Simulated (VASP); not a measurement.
# Ti18B35 (a cell with a defect) in VASP: single point with PBE

Aim: the single point of Ti18B35 (a cell with a defect) with PBE.

Everything below comes from runs of VASP 6.6.1. Logs are shortened: lines on timing, memory, paths and dates and some standing lists are left out, and cuts for length are marked.

## 1. The cell of the first run

The cell holds a defect, 53 atoms: a = 9.095 Å, b = 9.095 Å, c = 6.448 Å, α = 90.00°, β = 90.00°, γ = 120.00°.

## 2. Single point, PBE

The input, INCAR:

```
PREC = Accurate
ENCUT = 420
EDIFF = 1E-6
ISMEAR = 1
SIGMA = 0.1
LREAL = Auto
LASPH = T
NELM = 120
ALGO = Normal
ISIF = 2
LWAVE = F
LCHARG = T
GGA = PE
LELF = T
LVHAR = T
NBANDS = 192
GGA_COMPAT = F
```

The input, KPOINTS:

```
regular mesh
0
Gamma
  2 2 2
```

The input, POSCAR:

```
Ti18B35
1.0
    9.0952571300      0.0000000900      0.0000000000
   -4.5476286400      7.8767236800      0.0000000000
    0.0000000000      0.0000000000      6.4483601500
Ti B
18 35
Direct
    0.0004616332      0.0015029091     -0.0010199492
    0.0004532328      0.0014973231      0.5018652688
    0.0006436151      0.3336171366     -0.0007949308
    0.0006353833      0.3335984740      0.5016242773
    0.0004296785      0.6655081748     -0.0010571680
    0.0004388606      0.6655008114      0.5019162895
    0.3333120424     -0.0000636089     -0.0009186832
    0.3333380098     -0.0000444385      0.5017021265
    0.3323963552      0.3336031676     -0.0008765019
    0.3323930455      0.3336071033      0.5015718609
    0.3324089759      0.6654090181     -0.0008456414
    0.3324367911      0.6653934025      0.5016199351
    0.6660450013     -0.0000671675     -0.0009583832
    0.6660481931     -0.0000695797      0.5017574895
    0.6660691221      0.3326702886     -0.0009486133
    0.6660716306      0.3326724469      0.5017283348
    0.6645032327      0.6655520941     -0.0011125309
    0.6645443654      0.6655514594      0.5018638731
    0.1104535508      0.2214636518      0.2504076947
    0.2216224598      0.1111676651      0.2503543478
    0.1079914995      0.2166431196      0.7504498644
    0.2217377795      0.1116639374      0.7503656569
    0.1104848436      0.5555842972      0.2504022670
    0.2218491614      0.4441981365      0.2503369791
    0.1080265669      0.5580172885      0.7504554472
    0.4493760847      0.5579486012      0.7503265772
    0.1108178199      0.8886887841      0.2504120369
    0.2216654460      0.7770450290      0.2503507810
    0.1106979431      0.8886423181      0.7504314101
    0.2217279088      0.7766677147      0.7503752718
    0.4437574450      0.2222246242      0.2503656685
    0.5551645889      0.1108770582      0.2503692353
    0.4442178984      0.2217731675      0.7503577479
    0.5551682789      0.1108952130      0.7503867476
    0.4445343566      0.5555616952      0.2503861389
    0.5548348621      0.4443607637      0.2504197908
    0.5543304013      0.4442553900      0.7503794589
    0.4437610656      0.8881470576      0.2503867592
    0.5548274027      0.7770412165      0.2504267694
    0.4442159768      0.8890375294      0.7504045815
    0.5543661728      0.7766399075      0.7504031858
    0.7779125349      0.2222533126      0.2504138979
    0.8889941569      0.1111877166      0.2504064541
    0.7769818823      0.2217887793      0.7503510796
    0.8893311776      0.1116625333      0.7504044265
    0.7773154951      0.5551735858      0.2503634975
    0.8890003881      0.4443540312      0.2504242881
    0.7773790772      0.5553299960      0.7503912448
    0.8893500204      0.4442498001      0.7504270679
    0.7773051134      0.8886991869      0.2503672193
    0.8884755846      0.7775164102      0.2504196358
    0.7773935147      0.8886631313      0.7503875229
    0.8884811855      0.7775335493      0.7504155921
```

Potentials or basis: VASP PAW PBE potentials, release 64 (Ti_sv, B).

Run with:

```bash
cat potpaw_PBE.64/Ti_sv/POTCAR potpaw_PBE.64/B/POTCAR > POTCAR
mpirun -np 1 vasp_std > vasp.out
```

OUTCAR:

```text
PREC = Accurate
   ENCUT = 420
   EDIFF = 1E-6
   ISMEAR = 1
   LREAL = Auto
   LASPH = T
   NELM = 120
   ISIF = 2
   GGA = PE

 ion  position               nearest neighbor table
   1  0.000  0.002  0.999-  21 2.33  45 2.37  22 2.37  19 2.37  29 2.38  52 2.38  20 2.38  43 2.38
                            53 2.38  50 2.39  27 2.39  51 2.40
   2  0.000  0.001  0.502-  21 2.33  22 2.37  45 2.37  19 2.37  52 2.38  29 2.38  43 2.38  20 2.38
                            53 2.38  27 2.39  50 2.39  51 2.40
   3  0.001  0.334  0.999-  49 2.37  45 2.37  24 2.38  44 2.38  23 2.38  19 2.38  47 2.39  43 2.39
                            21 2.39  25 2.39  42 2.39
   4  0.001  0.334  0.502-  45 2.37  49 2.37  24 2.38  44 2.38  19 2.38  23 2.38  47 2.39  43 2.39
                            21 2.39  25 2.39  42 2.39
   5  0.000  0.666  0.999-  25 2.33  49 2.37  30 2.37  23 2.37  48 2.38  29 2.38  47 2.38  28 2.38
                            53 2.38  46 2.39  27 2.39  51 2.40
   6  0.000  0.666  0.502-  25 2.33  30 2.37  49 2.37  23 2.37  48 2.38  29 2.38  47 2.38  28 2.38
                            53 2.38  46 2.39  27 2.39  51 2.40
   7  0.333  1.000  0.999-  40 2.37  34 2.37  33 2.37  29 2.38  30 2.38  22 2.38  32 2.38  38 2.39
                            31 2.39  27 2.39  28 2.39  20 2.39
   8  0.333  1.000  0.502-  33 2.37  40 2.37  34 2.37  29 2.38  30 2.38  22 2.38  32 2.38  38 2.39
                            31 2.39  27 2.39  28 2.39  20 2.39
   9  0.332  0.334  0.999-  37 2.37  22 2.37  24 2.38  33 2.38  35 2.38  19 2.38  20 2.39  36 2.39
[... 75 lines left out ...]
  47  0.889  0.444  0.250-  23 1.74  42 1.75  46 1.75   5 2.38   6 2.38   4 2.39   3 2.39  16 2.39
                            15 2.39
  48  0.777  0.555  0.750-  53 1.75  37 1.76  49 1.76  16 2.38  15 2.38   6 2.38  18 2.38   5 2.38
                            17 2.38
  49  0.889  0.444  0.750-  25 1.72  44 1.75  48 1.76   6 2.37   5 2.37   3 2.37   4 2.37  15 2.38
                            16 2.38
  50  0.777  0.889  0.250-  51 1.75  39 1.75  43 1.75  13 2.39  14 2.39   1 2.39  17 2.39  18 2.39
                             2 2.39
  51  0.888  0.778  0.250-  27 1.75  46 1.75  50 1.75  18 2.40   2 2.40   1 2.40   5 2.40   6 2.40
                            17 2.40
  52  0.777  0.889  0.750-  53 1.75  45 1.76  41 1.76  14 2.38  13 2.38   2 2.38  17 2.38  18 2.38
                             1 2.38
  53  0.888  0.778  0.750-  48 1.75  29 1.75  52 1.75  17 2.38  18 2.38   6 2.38   5 2.38   2 2.38
                             1 2.38

  LATTYP: Found a hexagonal cell.
 ALAT       =     9.0952571300
 C/A-ratio  =     0.7089805222

  Lattice vectors:

 A1 = (   9.0952571300,   0.0000000900,   0.0000000000)
 A2 = (  -4.5476286400,   7.8767236800,   0.0000000000)
 A3 = (   0.0000000000,   0.0000000000,   6.4483601500)

Analysis of symmetry for initial positions (statically):
=====================================================================
 Subroutine PRICEL returns:
 Original cell was already a primitive cell.

 Routine SETGRP: Setting up the symmetry group for a
 hexagonal supercell.

 Subroutine GETGRP returns: Found  1 space group operations
 (whereof  1 operations were pure point group operations)
 out of a pool of 24 trial point group operations.

The static configuration has the point symmetry C_1 .

Analysis of symmetry for dynamics (positions and initial velocities):
=====================================================================
 Subroutine PRICEL returns:
 Original cell was already a primitive cell.

 Routine SETGRP: Setting up the symmetry group for a
 hexagonal supercell.

 Subroutine GETGRP returns: Found  1 space group operations
 (whereof  1 operations were pure point group operations)
 out of a pool of 24 trial point group operations.

The dynamic configuration has the point symmetry C_1 .

 Subroutine INISYM returns: Found  1 space group operations
 (whereof  1 operations are pure point group operations),
 and found     1 'primitive' translations

----------------------------------------------------------------------------------------

                                     Primitive cell

  volume of cell :     461.9659

  direct lattice vectors                    reciprocal lattice vectors
     9.095257130  0.000000090  0.000000000     0.109947413  0.063478170  0.000000000
    -4.547628640  7.876723680  0.000000000    -0.000000001  0.126956338  0.000000000
     0.000000000  0.000000000  6.448360150     0.000000000  0.000000000  0.155078187

  length of vectors
     9.095257130  9.095257125  6.448360150     0.126956338  0.126956338  0.155078187

  position of ions in fractional coordinates (direct lattice)
[... 123 lines left out ...]
     0.000000000  0.000000000  0.077539093     0.000000000  0.000000000  0.500000000

  Length of vectors
     0.063478169  0.063478169  0.077539093

  Shift w.r.t. Gamma in fractional coordinates (k-lattice)
     0.000000000  0.000000000  0.000000000

 Subroutine IBZKPT returns following result:
 ===========================================

 Found      8 irreducible k-points:

 Following reciprocal coordinates:
            Coordinates               Weight
  0.000000  0.000000  0.000000      1.000000
  0.500000  0.000000  0.000000      1.000000
  0.000000  0.500000  0.000000      1.000000
  0.500000  0.500000  0.000000      1.000000
  0.000000  0.000000  0.500000      1.000000
  0.500000  0.000000  0.500000      1.000000
  0.000000  0.500000  0.500000      1.000000
  0.500000  0.500000  0.500000      1.000000
   k-points           NKPTS =      8   k-points in BZ     NKDIM =      8   number of bands    NBANDS=    192
   number of dos      NEDOS =    301   number of ions     NIONS =     53
   total plane-waves  NPLWV = 196608
   dimension x,y,z NGX =    64 NGY =   64 NGZ =   48
   dimension x,y,z NGXF=   128 NGYF=  128 NGZF=   96
   ions per type =              18  35
   NGX,Y,Z   is equivalent  to a cutoff of  11.70, 11.70, 12.37 a.u.
   NGXF,Y,Z  is equivalent  to a cutoff of  23.40, 23.40, 24.75 a.u.
 SYSTEM =  unknown system
   PREC   = accura    normal or accurate (medium, high low for compatibility)
   ISTART =      0    job   : 0-new  1-cont  2-samecut
   ICHARG =      2    charge: 1-file 2-atom 10-const
   ISPIN  =      1    spin polarized calculation?
   LNONCOLLINEAR =      F non collinear calculations
   LSORBIT =      F    spin-orbit coupling
   LASPH  =      T    aspherical Exc in radial PAW
   ENCUT  =  420.0 eV  30.87 Ry    5.56 a.u.  15.20 15.20 10.78*2*pi/ulx,y,z
   NELM   =    120;   NELMIN=  2; NELMDL= -5     # of ELM steps
   EDIFF  = 0.1E-05   stopping-criterion for ELM
   LREAL  =      T    real-space projection
   EDIFFG = 0.1E-04   stopping-criterion for IOM
   NSW    =      0    number of steps for IOM
   IBRION =     -1    ionic relax: 0-MD 1-quasi-New 2-CG
   NFREE  =      0    steps in history (QN), initial steepest desc. (CG)
   ISIF   =      2    stress and relaxation
   ISYM   =      2    0-nonsym 1-usesym 2-fastsym
   POTIM  = 0.5000    time-step for ionic-motion
   TEBEG  =    0.0;   TEEND  =   0.0 temperature during run
   PSTRESS=    0.0 pullay stress
   NELECT =     321.0000    total number of electrons
   NUPDOWN=      -1.0000    fix difference up-down
   EMIN   =  10.00;   EMAX   =-10.00  energy-range for DOS
   EFERMI =   0.00;   METHOD = LEGACY
   ISMEAR =     1;   SIGMA  =   0.10  broadening in eV -4-tet -1-fermi 0-gaus
   EFERMI_NEDOS =   21; number of points for ismear=-14 and -15
   IALGO  =     38    algorithm
   IMIX   =      4    mixing-type and parameters
     AMIX     =   0.40;   BMIX     =  1.00
     AMIX_MAG =   1.60;   BMIX_MAG =  1.00
  volume/ion in A,a.u.               =       8.72        58.82
  Fermi-wavevector in a.u.,A,eV,Ry     =   1.450017  2.740136 28.606936  2.102550
  Thomas-Fermi vector in A             =   2.567678
   LORBIT       =      0    0 simple, 1 ext, 2 COOP (PROOUT), +10 PAW based schemes
   GGA     = PE    functional components
   LHFCALC =     F    Hartree Fock is set to
   AEXX    =    0.0000 exact exchange contribution
   IVDW    =     0    specifies the selected vdW correction
   LEPSILON=     F    determine dielectric tensor
   LRPA    =     F    only Hartree local field effects (RPA)
 non-spin polarized calculation
 Methfessel and Paxton  Order N= 1 SIGMA  =   0.10
  energy-cutoff  :      420.00
  volume of cell :      461.97
 maximum number of plane-waves:      9069
 NGX is ok and might be reduce to    64
   NGX = 31   NGY = 31   NGZ = 21

 number of electron     320.9999998 magnetization

 Free energy of the ion-electron system (eV)
  ---------------------------------------------------
  ext. energy  EPLUGINS =         0.00000000
  ---------------------------------------------------
  free energy    TOTEN  =      -428.91330892 eV

  energy without entropy =     -428.89836956  energy(sigma->0) =     -428.90832914

 E-fermi :   9.6229     XC(G=0): -12.6951

 val. band max:        9.4560161523   @ k =   0.0000   0.5000   0.5000
 cond. band min:       9.6295333194   @ k =   0.0000   0.0000   0.0000
 fundamental gap:      0.1735171672
 Fermi energy:         9.6229262400

 k-point     1 :       0.0000    0.0000    0.0000
  band No.  band energies     occupation
      1     -47.1624      2.00000
      2     -47.1478      2.00000
      3     -47.1374      2.00000
      4     -47.1374      2.00000
      5     -47.1234      2.00000
      6     -47.1233      2.00000
[... 1389 lines left out ...]
    171      11.0635     -0.00000
    172      11.1057     -0.00000
 [bands above 172 left out]

------------------------ aborting loop because EDIFF is reached ----------------------------------------

  FORCE on cell =-STRESS in cart. coord.  units (eV):
  Direction    XX          YY          ZZ          XY          YZ          ZX
  --------------------------------------------------------------------------------------
  -------------------------------------------------------------------------------------
  Total        3.8506594      3.8470307     -8.5792753      0.0039016     -0.0008385     -0.0050792
  in kB       13.3547514     13.3421663    -29.7544075      0.0135315     -0.0029080     -0.0176156
  external PRESSURE =      -1.0191633 kB  Pullay stress =       0.0000000 kB

 VOLUME and BASIS-vectors are now :
 -----------------------------------------------------------------------------
  energy-cutoff  :      420.00
  volume of cell :      461.97
      direct lattice vectors                 reciprocal lattice vectors
     9.095257130  0.000000090  0.000000000     0.109947413  0.063478170  0.000000000
    -4.547628640  7.876723680  0.000000000    -0.000000001  0.126956338  0.000000000
     0.000000000  0.000000000  6.448360150     0.000000000  0.000000000  0.155078187

 POSITION                                       TOTAL-FORCE (eV/Angst)
 -----------------------------------------------------------------------------------
     -0.00264      0.01184      6.44178         0.000109     -0.004281     -0.006850
     -0.00269      0.01179      3.23621         0.002011     -0.002430      0.002499
     -1.51131      2.62781      6.44323        -0.000454     -0.000678     -0.008808
     -1.51130      2.62766      3.23465         0.001789      0.002399      0.005573
     -3.02258      5.24202      6.44154         0.000935      0.006179     -0.000521
     -3.02246      5.24197      3.23654         0.000587      0.006890     -0.004444
[... 45 lines left out ...]
      3.02928      6.99975      4.83877        -0.008581      0.000648      0.000611
      4.54503      6.12442      4.83895         0.001171      0.000775     -0.000712
 -----------------------------------------------------------------------------------
    total drift:                                0.003371      0.006570      0.001388

  FREE ENERGIE OF THE ION-ELECTRON SYSTEM (eV)
  ---------------------------------------------------
  free  energy   TOTEN  =      -428.9133089250 eV

  energy  without entropy=     -428.8983695630  energy(sigma->0) =     -428.90832914
```

Run time: 54 min. Hardware: 1 thread of Intel Xeon 8259CL, shared host; peak memory 0.66 GiB.

What came out:

- Free energy: -428.9133 eV
- Pressure: -0.1 GPa
- Largest force: 0.016 eV/Å
- Band gap on the k mesh: zero (an odd number of electrons rules out a gap without spin polarisation)

Forces in eV/Å, atoms in the order of the input:
```
Ti   0.000 -0.004 -0.007
Ti   0.002 -0.002  0.002
Ti   0.000 -0.001 -0.009
Ti   0.002  0.002  0.006
Ti   0.001  0.006 -0.001
Ti   0.001  0.007 -0.004
Ti  -0.010 -0.003  0.001
Ti  -0.013 -0.007 -0.003
Ti   0.000  0.001 -0.002
Ti   0.001  0.000  0.009
Ti   0.003 -0.003 -0.005
Ti  -0.002 -0.002  0.005
Ti   0.011 -0.003  0.008
Ti   0.010 -0.003 -0.009
Ti  -0.003  0.014  0.005
Ti  -0.002  0.014 -0.006
Ti   0.002 -0.001  0.003
Ti  -0.002  0.000  0.000
B    0.000  0.015 -0.001
B    0.012 -0.002  0.003
B    0.008 -0.009 -0.003
B   -0.003  0.001  0.002
B    0.011 -0.010  0.001
B   -0.005  0.000  0.004
B   -0.004 -0.001 -0.003
B    0.004  0.009  0.002
B    0.002  0.000  0.000
B   -0.003  0.008  0.003
B    0.007  0.005 -0.002
B    0.002  0.001  0.001
B    0.005 -0.001  0.001
B   -0.001 -0.001  0.002
B    0.010 -0.005  0.002
B   -0.002 -0.006  0.000
B   -0.007 -0.006 -0.001
B    0.005 -0.006 -0.003
B    0.003  0.001  0.000
B    0.007  0.002  0.000
B   -0.004  0.010 -0.003
B    0.004  0.011 -0.001
B   -0.005  0.001 -0.001
B   -0.003 -0.007 -0.001
B   -0.013 -0.004  0.000
B   -0.009 -0.007  0.004
B    0.002  0.001  0.000
B   -0.001 -0.002  0.002
B   -0.010 -0.003 -0.001
B   -0.001 -0.013  0.000
B    0.000  0.003 -0.001
B   -0.001  0.001  0.002
B    0.000  0.000 -0.002
B   -0.009  0.001  0.001
B    0.001  0.001 -0.001
```

Stress tensor (GPa, compression positive):
```
 1.34  0.00  0.00
 0.00  1.33  0.00
 0.00  0.00 -2.98
```

Caveat: the k points lie up to 0.49 Å⁻¹ apart, too coarse for converged energies and pressures of a metal; an odd number of electrons without spin polarisation forces a metal; a magnetic or distorted state may lie lower.

The gap in the log of VASP goes by the Fermi energy; the results here count the filled bands.